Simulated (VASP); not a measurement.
The system is MgRuO.

```xyz
3
Lattice="3.7091 0.0000 0.0000 -1.8545 3.2122 0.0000 0.0000 0.0000 4.0223" Properties=species:S:1:pos:R:3 pbc="T T T"
Mg    1.8545    1.0707    2.0111
Ru    0.0000    2.1414    2.0111
O     0.0000    0.0000    0.0000
```

| Quantity | Value |
| --- | --- |
| Program | VASP 6.6.1 |
| Task | relaxation of cell and atoms |
| Functional | PBE |
| Potentials or basis | VASP PAW PBE potentials, release 64 (Mg, Ru_pv, O) |
| Cutoff | 600 eV |
| k mesh | 6 × 6 × 4 |
| Occupations | gaussian, width 0.1 eV |
| Spin | collinear spin, ferromagnetic start |
| Starting moments | [0.0, 1.0, 0.0] μB |

At the start: pressure 16.2 GPa; volume 15.97 Å³/atom.

Q: Where does the relaxation end?

A: Over 11 steps the energy falls by 1242.5 meV/atom and the volume is 13.40 Å³/atom (-16.1 %); space group P-6m2 (No. 187, to 0.05 Å); moment 0.00 μB per cell.

The path:
```csv
step,energy change (eV),largest force (eV/Å),pressure (GPa),volume (Å³)
1,0.0000,0.0000,16.21,47.92
2,-2.1439,0.0000,-9.51,58.43
3,-2.1475,0.0000,-9.73,58.58
4,-2.9690,0.0000,-9.31,50.87
5,5.5284,0.0000,149.01,28.61
6,-3.0304,0.0000,-12.32,49.30
7,-3.5184,0.0000,6.66,38.82
8,-3.6606,0.0000,-6.95,43.12
9,-3.6883,0.0000,-4.29,41.88
10,-3.7125,0.0000,3.09,39.25
11,-3.7276,0.0000,0.04,40.21
```

Final structure:
```
Mg Ru O
1.0
     4.23375    0.00000    0.00000
    -2.11687    3.66653    0.00000
     0.00000    0.00000    2.59019
Mg Ru O
1 1 1
Cartesian
  2.1169 1.2222 1.2951
  0.0000 2.4444 1.2951
  0.0000 0.0000 0.0000
```

Caveat: the k points lie up to 0.61 Å⁻¹ apart in the final cell; the volume moved by over 15 % at a fixed basis, so the end points are rough.

Run time: the PBE cell relaxation behind this (3 atoms in its input) took 7.5 min of wall time on one MPI rank of Intel Xeon 6975P-C. The command was `mpirun -np 1 vasp_std > vasp.out`. The host was shared with other jobs.
